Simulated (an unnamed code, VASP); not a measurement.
# One calculation of ZrO2, two programs

```
CELL_PARAMETERS angstrom
0.21328 2.70873 2.70873
2.70873 0.21328 2.70873
2.70873 2.70873 0.21328
ATOMIC_POSITIONS crystal
Zr 0.00000 0.00000 0.00000
O 0.24876 0.24876 0.24876
O 0.75124 0.75124 0.75124
```

Alike in both runs: functional PBEsol; k mesh 8 × 8 × 8; occupations gaussian, width 0.05 eV; no spin polarisation.

The unnamed code relaxed the structure, and its values are those at the end. VASP's run is a single point on that final structure, the one shown.

```csv
,VASP,unnamed code
version,VASP 6.6.1,unnamed code
potentials or method,"VASP PAW PBE potentials, release 64 (Zr_sv, O), cutoff 600 eV","scalar-relativistic, plane waves, PAW"
valence electrons in the cell,24,24
```

```csv
,VASP,unnamed code,unnamed code less VASP
gap on the k mesh at the Fermi level (eV),3.24,3.24,+0.005
least direct gap on the mesh (eV),3.54,3.55,+0.006
pressure (GPa),-13.8,-14.0,-0.19
rms of the force components (eV/Å),0.008,0.000,-0.0078
```

VASP's potentials were made for PBE, not for PBEsol. With one functional, cell and mesh, what is left measures potentials, basis and numerics. The unnamed code's warnings: stress scf threshold loose.

Time and hardware:

|  | unnamed code | VASP |
| --- | --- | --- |
| wall time | 16 s | not given |
| run on | 1 thread | 1 core |
| processor | Arm Neoverse N1 | Intel Xeon 6975P-C (Granite Rapids) |
| launch command | `dft run input.yaml --threads 1 --pin off --max-ram 2048MiB --backend cpu --events-out ev --progress --plain --runs-dir out` | `mpirun -np 1 vasp_std > vasp.out` |

Each run was timed once on a shared host, so it is rough. The unnamed code's time covers its whole relaxation, of 3 steps. The unnamed code was a development build.
